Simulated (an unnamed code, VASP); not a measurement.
Two plane-wave programs on Ti2N

```
Ti N
1.0
     0.00000    6.26564    0.00000
    -5.42621   -3.13282    0.00000
     0.00000    0.00000   21.12316
Ti N
8 4
Direct
  0.33333 0.66667 0.59399
  0.33183 0.17268 0.59692
  0.84085 0.66817 0.59692
  0.82732 0.15915 0.59692
  0.66695 0.83262 0.69821
  0.66667 0.33333 0.69848
  0.16738 0.83433 0.69821
  0.16567 0.33305 0.69821
  0.49568 0.99821 0.64867
  0.50253 0.50432 0.64867
  0.00000 0.00000 0.64822
  0.00179 0.49747 0.64867
```

Alike in both runs: task single point; functional PBE; k mesh 6 × 6 × 1; occupations methfessel-paxton of order 1, width 0.1 eV; no spin polarisation.

|  | VASP | unnamed code |
| --- | --- | --- |
| version | VASP 6.6.1 | unnamed code |
| potentials or method | VASP PAW PBE potentials, release 64 (Ti_sv, N), cutoff 520 eV | scalar-relativistic, plane waves, PAW |
| valence electrons in the cell | 116 | 116 |

|  | VASP | unnamed code | unnamed code less VASP |
| --- | --- | --- | --- |
| gap on the k mesh at the Fermi level (eV) | none | none | - |
| rms of the force components (eV/Å) | 0.167 | 0.167 | +0.0001 |

A gap of «none» marks a metal or a gap that the smearing closes. With one functional, cell and mesh, what is left measures potentials, basis and numerics.

Time and hardware:

- unnamed code: 3.4 s of wall time on 1 NVIDIA H100 GPU, with 4 threads of an AMD EPYC 7R13 (Zen 3).

Each time is that of a single run on a shared host, so it is rough. A time includes anything else that the run computed. The unnamed code was a development build. These times show the scale of the cost.
